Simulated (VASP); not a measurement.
BaTiO3: single point with r2SCAN

Crystal: BaTiO3.

```
Ba Ti O
1.0
    -3.80268   -0.05658   -0.02182
    -0.02191   -0.03168   -4.13033
    -0.11316   -7.97351   -0.06307
Ba Ti O
2 2 6
Direct
  0.04486 0.90917 0.49511
  0.00815 0.92181 0.02441
  0.45719 0.52057 0.20539
  0.50232 0.47064 0.76225
  0.48144 0.03993 0.24039
  0.45629 0.07298 0.69357
  0.53803 0.54059 0.44980
  0.52906 0.55800 0.03050
  0.98202 0.45740 0.26038
  0.00064 0.50892 0.83819
```

```yaml
Program: VASP 6.6.1
Task: single point
Functional: r2SCAN
Potentials_or_basis: VASP PAW PBE potentials, release 64 (Ba_sv, Ti_sv, O)
Cutoff: 520 eV
k_mesh: 7 × 7 × 4
Occupations: fermi-dirac, width 0.05 eV
Spin: no spin polarisation
Dipole_correction: no
Further_INCAR_settings: ALGO = Normal; EDIFF = 1e-07; NBANDS = 51
```

* Pressure: 39.2 GPa
* Largest force: 30.176 eV/Å
* Band gap on the k mesh: 0.47 eV (least direct gap 0.59 eV)

Forces on the atoms (eV/Å):
```
Ba    2.349   2.440  -2.239
Ba    0.622  -0.500  -6.761
Ti    2.602 -29.578   5.385
Ti   -0.099   2.182   0.481
O    -0.215   1.537   1.780
O    -1.947  -3.725   0.165
O     0.368  -5.771   0.858
O    -2.763  26.793  -0.689
O    -0.452   2.366  -0.913
O    -0.465   4.256   1.932
```

Stress tensor (GPa, compression positive):
```
32.42 -8.43 -1.37
-8.43 63.92 -0.37
-1.37 -0.37 21.12
```

Levels at points of the mesh, in eV from the valence-band top:
| k point | band 36 | band 37 | band 38 | band 39 | band 40 | band 41 | band 42 | band 43 | band 44 | band 45 |
| --- | --- | --- | --- | --- | --- | --- | --- | --- | --- | --- |
| (0.00, 0.00, 0.00) | -1.46 | -1.41 | -1.33 | -0.62 | -0.08 | 0.51 | 1.56 | 2.24 | 2.43 | 2.62 |
| (0.00, 0.00, 0.50) | -1.62 | -1.42 | -1.32 | -0.60 | -0.12 | 0.47 | 1.54 | 2.21 | 2.41 | 2.61 |

It took 28 min on 1 thread of Intel(R) Xeon(R) Platinum 8488C (Sapphire Rapids) (shared host), peak memory 0.6 GiB.

Caveat: atoms lie so close that the PAW spheres overlap strongly, which falsifies energies and pressures; the stress differs along the axes, from 21 to 64 GPa; the PAW data sets were made with another functional, which shifts forces and pressure a little; spin-orbit coupling is left out, which moves the levels of the heavy elements. r2SCAN opens gaps a little over a GGA but as a rule still falls short of measured ones.
